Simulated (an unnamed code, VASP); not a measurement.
**MgSe in VASP and in the unnamed code**

Contents of INCAR:

```
SYSTEM = MgSe
ALGO = Normal
EDIFF = 1E-6
ENCUT = 600
GGA = PS
GGA_COMPAT = .FALSE.
ISIF = 2
ISMEAR = 0
IVDW = 12
LASPH = .TRUE.
LCHARG = .TRUE.
LELF = .TRUE.
LREAL = .FALSE.
LVHAR = .TRUE.
LWAVE = .FALSE.
NBANDS = 11
NELM = 120
PREC = Accurate
SIGMA = 0.1
```

KPOINTS

```
k-points
0
G
  6 6 6
  0 0 0
```

File POSCAR:

```
MgSe
1.0
    0.0000000000      2.9750000000      2.9750000000
    2.9750000000      0.0000000000      2.9750000000
    2.9750000000      2.9750000000      0.0000000000
Mg Se
1 1
Direct
    0.0000000000      0.0000000000      0.0000000000
    0.2500000000      0.2500000000      0.2500000000
```

Input for the unnamed code:

```yaml
crystal:
  lattice:
    - [0.0, 2.975, 2.975]
    - [2.975, 0.0, 2.975]
    - [2.975, 2.975, 0.0]
  atoms:
    - { symbol: Mg, position: [0.0, 0.0, 0.0] }
    - { symbol: Se, position: [0.25, 0.25, 0.25] }
basis:
  ecutwfc: 420
kpoints:
  mp_grid: { grid: [6, 6, 6] }
hamiltonian:
  xc: pbesol
  dispersion: d3bj
  pseudopotentials: { kind: paw, paw: { folder: soft_1 } }
scf:
  occupations: { method: gaussian, width: 0.1 }
output:
  forces: true
  stress: true
  eigenvalues: true
```

Alike in both runs: task single point; functional PBEsol; dispersion D3(BJ); k mesh 6 × 6 × 6; occupations gaussian, width 0.1 eV; no spin polarisation.

|  | VASP | unnamed code |
| --- | --- | --- |
| version | VASP 6.6.1 | unnamed code |
| potentials or method | VASP PAW PBE potentials, release 64 (Mg, Se), cutoff 600 eV | scalar-relativistic, plane waves, PAW |
| valence electrons in the cell | 8 | 26 |

```tsv
	VASP	unnamed code	unnamed code less VASP
gap on the k mesh at the Fermi level (eV)	2.49	2.49	-0.002
least direct gap on the mesh (eV)	2.49	2.49	-0.002
pressure (GPa)	-1.8	-1.8	0.00
```

VASP's potentials were made for PBE, not for PBEsol, and the unnamed code warns of the same on its side. VASP's potentials hold 8 valence electrons a cell and the unnamed code's 26, so a difference there can come from the potentials and not from the codes.

Time and hardware:

|  | VASP | unnamed code |
| --- | --- | --- |
| wall time | not given | 0.4 s |
| run on | 1 core | 4 threads |
| processor | Intel Xeon Platinum 8559C (Emerald Rapids) | Intel Xeon Platinum 8488C (Sapphire Rapids) |
| launch command | `mpirun -np 1 vasp_std > vasp.out` | `dft run input.yaml --threads 4 --pin off --max-ram 10240MiB --backend cpu --events-out ev --progress --plain --runs-dir out` |

Each time is that of a single run on a shared host, so it is rough. A time includes anything else that the run computed. The unnamed code was a development build. These times show the scale of the cost.
